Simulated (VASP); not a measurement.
# Si7Ge (R3m) in VASP: a series of runs, part 2 of 2

VASP 6.6.1. The steps go on from the part before.

**3. Single point, PBEsol (atom 8 (Ge) moved +0.300 Å towards its neighbour atom 1 (Si) at 2.391 Å)**

INCAR

```
ALGO = Normal ; EDIFF = 1E-6
ENCUT = 520 ; GGA = PS
ISIF = 2 ; ISMEAR = 0
LASPH = T ; LCHARG = F
LREAL = F ; LWAVE = F
NBANDS = 31 ; NELM = 80
PREC = Accurate ; SIGMA = 0.03
```

KPOINTS

```
k-points
0
Gamma
  6 6 6
```

POSCAR

```
Si7Ge
1.0
    5.4653950700      0.0000000000      0.0000000000
    0.0000000000      5.4653950700      0.0000000000
    0.0000000000      0.0000000000      5.4653950700
Si Ge
7 1
Direct
    0.2526152100      0.2526152100      0.2526152100
    0.0000000000      0.5000000000      0.5000000000
    0.5000000000      0.5000000000      0.0000000000
    0.5000000000      0.0000000000      0.5000000000
    0.7473847900      0.2526152100      0.7473847900
    0.7473847900      0.7473847900      0.2526152100
    0.2526152100      0.7473847900      0.7473847900
    0.0316912279      0.0316912279      0.0316912279
```

Potentials or basis: VASP PAW PBE potentials, release 64 (Si, Ge_d).

The run is started by

```sh
$ cat potpaw_PBE.64/Si/POTCAR potpaw_PBE.64/Ge_d/POTCAR > POTCAR
$ mpirun -np 1 vasp_std > vasp.out
```

OUTCAR:

```text
EDIFF = 1E-6
   ENCUT = 520
   GGA = PS
   ISIF = 2
   ISMEAR = 0
   LASPH = T
   LREAL = F
   NELM = 80
   PREC = Accurate

 ion  position               nearest neighbor table
   1  0.253  0.253  0.253-   8 2.09   3 2.36   4 2.36   2 2.36
   2  0.000  0.500  0.500-   1 2.36   5 2.36   6 2.36   7 2.36
   3  0.500  0.500  0.000-   1 2.36   5 2.36   6 2.36   7 2.36
   4  0.500  0.000  0.500-   1 2.36   5 2.36   6 2.36   7 2.36
   5  0.747  0.253  0.747-   2 2.36   3 2.36   4 2.36   8 2.51
   6  0.747  0.747  0.253-   2 2.36   3 2.36   4 2.36   8 2.51
   7  0.253  0.747  0.747-   2 2.36   3 2.36   4 2.36   8 2.51
   8  0.032  0.032  0.032-   1 2.09   5 2.51   6 2.51   7 2.51

  LATTYP: Found a simple cubic cell.
 ALAT       =     5.4653950700

  Lattice vectors:

 A1 = (   5.4653950700,   0.0000000000,   0.0000000000)
 A2 = (   0.0000000000,   5.4653950700,   0.0000000000)
 A3 = (   0.0000000000,   0.0000000000,   5.4653950700)

Analysis of symmetry for initial positions (statically):
=====================================================================
[... 184 lines left out ...]

 E-fermi :   5.7944     XC(G=0):  -9.6257

 val. band max:        5.6838742220   @ k =   0.1667   0.1667   0.0000
 cond. band min:       5.8971636981   @ k =   0.0000   0.0000   0.0000
 fundamental gap:      0.2132894761
 Fermi energy:         5.7943547069

 k-point     1 :       0.0000    0.0000    0.0000
  band No.  band energies     occupation
      1     -18.6421      2.00000
      2     -18.5848      2.00000
      3     -18.5848      2.00000
      4     -18.5623      2.00000
      5     -18.5623      2.00000
      6      -6.5356      2.00000
[... 805 lines left out ...]
     30      10.0610      0.00000
     31      10.3137      0.00000

 [... further k-points ...]
[... 5 lines left out ...]
  --------------------------------------------------------------------------------------
  -------------------------------------------------------------------------------------
  Total        0.9290977      0.9290977      0.9290977      2.6771541      2.6771541      2.6771541
  in kB        9.1181612      9.1181612      9.1181612     26.2735809     26.2735809     26.2735809
  external PRESSURE =       9.1181612 kB  Pullay stress =       0.0000000 kB

 VOLUME and BASIS-vectors are now :
 -----------------------------------------------------------------------------
  energy-cutoff  :      520.00
  volume of cell :      163.25
      direct lattice vectors                 reciprocal lattice vectors
     5.465395070  0.000000000  0.000000000     0.182969390  0.000000000  0.000000000
     0.000000000  5.465395070  0.000000000     0.000000000  0.182969390  0.000000000
     0.000000000  0.000000000  5.465395070     0.000000000  0.000000000  0.182969390

 POSITION                                       TOTAL-FORCE (eV/Angst)
 -----------------------------------------------------------------------------------
      1.38064      1.38064      1.38064         2.437823      2.437823      2.437823
      0.00000      2.73270      2.73270        -0.250200      0.141229      0.141229
      2.73270      2.73270      0.00000         0.141229      0.141229     -0.250200
      2.73270      0.00000      2.73270         0.141229     -0.250200      0.141229
      4.08475      1.38064      4.08475         0.520697     -0.194405      0.520697
      4.08475      4.08475      1.38064         0.520697      0.520697     -0.194405
      1.38064      4.08475      4.08475        -0.194405      0.520697      0.520697
      0.17321      0.17321      0.17321        -3.317071     -3.317071     -3.317071
 -----------------------------------------------------------------------------------
    total drift:                                0.000962      0.000962      0.000944

  FREE ENERGIE OF THE ION-ELECTRON SYSTEM (eV)
  ---------------------------------------------------
  free  energy   TOTEN  =       -44.3802029161 eV

  energy  without entropy=      -44.3802029148  energy(sigma->0) =      -44.38020292
```

Run time: 56 s. Hardware: 1 thread of Intel Xeon 6975P-C (Granite Rapids), shared host; peak memory 0.33 GiB.

What came out:

| Item | Value |
| --- | --- |
| Free energy | -44.3802 eV |
| Pressure | 0.9 GPa |
| Largest force | 5.745 eV/Å |
| Band gap on the k mesh | 0.21 eV |

Forces in eV/Å, atoms in the order of the input:
```
Si   2.438  2.438  2.438
Si  -0.250  0.141  0.141
Si   0.141  0.141 -0.250
Si   0.141 -0.250  0.141
Si   0.521 -0.194  0.521
Si   0.521  0.521 -0.194
Si  -0.194  0.521  0.521
Ge  -3.317 -3.317 -3.317
```

Caveat: the cell differs from its parent crystal (atom 8 (Ge) moved +0.300 Å towards its neighbour atom 1 (Si) at 2.391 Å); the PAW data sets were made with another functional, which shifts forces and pressure a little. A k mesh can miss the band edges.

**4. Single point, PBEsol (atom 8 (Ge) moved +0.450 Å towards its neighbour atom 1 (Si) at 2.391 Å)**

INCAR

```
SYSTEM = Si7Ge
ALGO     = Normal         ! electronic algorithm
EDIFF    = 1E-6           ! SCF threshold, eV
ENCUT    = 520            ! plane-wave cutoff, eV
GGA      = PS             ! functional
ISIF     = 2              ! what is computed and relaxed
ISMEAR   = 0              ! smearing method
LASPH    = .TRUE.         ! aspherical terms in the spheres
LCHARG   = .FALSE.        ! write CHGCAR
LREAL    = .FALSE.        ! projectors in reciprocal space
LWAVE    = .FALSE.        ! write WAVECAR
NBANDS   = 31             ! bands
NELM     = 100            ! most SCF steps
PREC     = Accurate       ! precision mode
SIGMA    = 0.03           ! smearing width, eV
```

KPOINTS

```
k-points
0
G
  6 6 6
  0 0 0
```

Changes to POSCAR since step 3:

```diff
@@ -15,2 +15,2 @@
     0.2526152100      0.7473847900      0.7473847900
-    0.0316912279      0.0316912279      0.0316912279
+    0.0475368419      0.0475368419      0.0475368419
```

The run is started by

```sh
$ cat potpaw_PBE.64/Si/POTCAR potpaw_PBE.64/Ge_d/POTCAR > POTCAR
$ mpirun -np 1 vasp_std > vasp.out
```

Wall time 70 s (1 thread of Intel Xeon 6975P-C (Granite Rapids), shared host); peak memory 0.32 GiB.

The run converged. Its results:

```
Free energy            : -43.1537 eV
Pressure               : 2.9 GPa
Largest force          : 10.988 eV/Å
Band gap on the k mesh : 0.15 eV (least direct gap 0.30 eV)
```

Forces in eV/Å, atoms in the order of the input:
```
Si   5.042  5.042  5.042
Si  -0.344  0.218  0.218
Si   0.218  0.218 -0.344
Si   0.218 -0.344  0.218
Si   0.719 -0.227  0.719
Si   0.719  0.719 -0.227
Si  -0.227  0.719  0.719
Ge  -6.344 -6.344 -6.344
```

Stress tensor (GPa, compression positive):
```
2.91 5.14 5.14
5.14 2.91 5.14
5.14 5.14 2.91
```

Levels at points of the mesh, in eV from the valence-band top:
| k point | band 18 | band 19 | band 20 | band 21 | band 22 | band 23 | band 24 | band 25 |
| --- | --- | --- | --- | --- | --- | --- | --- | --- |
| (0.00, 0.00, 0.00) | -2.81 | -0.59 | -0.16 | -0.16 | 0.15 | 0.45 | 0.45 | 0.72 |
| (0.50, 0.00, 0.00) | -2.27 | -2.12 | -1.89 | -1.59 | 0.62 | 0.96 | 2.62 | 2.94 |
| (0.50, 0.50, 0.00) | -1.71 | -1.58 | -1.54 | -0.89 | 1.63 | 2.03 | 2.11 | 2.61 |
| (0.50, 0.50, 0.50) | -1.43 | -1.36 | -0.64 | -0.64 | 0.77 | 1.16 | 1.16 | 1.33 |

Caveat: the cell differs from its parent crystal (atom 8 (Ge) moved +0.450 Å towards its neighbour atom 1 (Si) at 2.391 Å); the PAW data sets were made with another functional, which shifts forces and pressure a little. A k mesh can miss the band edges.

**5. Single point, PBEsol (atom 8 (Ge) moved -0.300 Å towards its neighbour atom 1 (Si) at 2.391 Å)**

INCAR

```
  PREC = Accurate
  ENCUT = 520
  EDIFF = 1E-7
  ISMEAR = 0
  SIGMA = 0.03
  LREAL = F
  LASPH = T
  NELM = 80
  ALGO = Normal
  ISIF = 2
  LWAVE = F
  LCHARG = T
  GGA = PS
  LELF = T
  LVHAR = T
  NBANDS = 31
```

KPOINTS

```
regular mesh
0
Gamma
  6 6 6
```

Changes to POSCAR since step 4:

```diff
@@ -15,2 +15,2 @@
     0.2526152100      0.7473847900      0.7473847900
-    0.0475368419      0.0475368419      0.0475368419
+   -0.0316912279     -0.0316912279     -0.0316912279
```

The run is started by

```sh
$ cat potpaw_PBE.64/Si/POTCAR potpaw_PBE.64/Ge_d/POTCAR > POTCAR
$ mpirun -np 1 vasp_std > vasp.out
```

Wall time 69 s (1 thread of Intel Xeon 6975P-C (Granite Rapids), shared host); peak memory 0.33 GiB.

It converged, with:

```yaml
Free_energy: -44.7106 eV
Pressure: 0.3 GPa
Largest_force: 2.354 eV/Å
Band_gap_on_the_k_mesh: 0.14 eV (least direct gap 0.24 eV)
```

Forces in eV/Å, atoms in the order of the input:
```
Si  -0.767 -0.767 -0.767
Si   0.266 -0.153 -0.153
Si  -0.153 -0.153  0.266
Si  -0.153  0.266 -0.153
Si  -0.454  0.354 -0.454
Si  -0.454 -0.454  0.354
Si   0.354 -0.454 -0.454
Ge   1.359  1.359  1.359
```

Stress tensor (GPa, compression positive):
```
 0.28 -1.17 -1.17
-1.17  0.28 -1.17
-1.17 -1.17  0.28
```

Levels at points of the mesh, in eV from the valence-band top:
```
           k point  band 17  band 18  band 19  band 20  band 21  band 22  band 23  band 24  band 25  band 26
(0.00, 0.00, 0.00)    -3.04    -2.80    -0.36    -0.36    -0.10     0.14     0.52     0.53     0.53     0.73
(0.50, 0.00, 0.00)    -3.57    -2.25    -2.20    -2.02    -1.63     0.77     0.92     2.73     2.86     3.74
(0.50, 0.50, 0.00)    -3.84    -1.81    -1.62    -1.39    -1.09     2.00     2.06     2.11     2.37     4.43
(0.50, 0.50, 0.50)    -1.41    -1.41    -1.35    -1.35    -0.58     0.84     1.18     1.26     1.26     2.72
```

Caveat: the cell differs from its parent crystal (atom 8 (Ge) moved -0.300 Å towards its neighbour atom 1 (Si) at 2.391 Å); the PAW data sets were made with another functional, which shifts forces and pressure a little. A k mesh can miss the band edges.

**6. Summary**

| cell | gap on the mesh (eV) | pressure (GPa) | largest force (eV/Å) |
| --- | --- | --- | --- |
| as given, atomic positions A | 0.05 | 0.7 | 2.66 |
| as given, atomic positions B | 0.21 | 0.9 | 5.75 |
| as given, atomic positions C | 0.15 | 2.9 | 10.99 |
| as given, atomic positions D | 0.14 | 0.3 | 2.35 |

Alike in all rows: task single point; level PBEsol; potentials or basis VASP PAW PBE potentials, release 64 (Si, Ge_d); no spin polarisation; k mesh 6 × 6 × 6; cutoff (eV) 520; smearing gaussian 0.03 eV.

Caveats: the PAW data sets were made with another functional, which shifts forces and pressure a little.

Absolute energies hang on the potentials; compare differences alone.
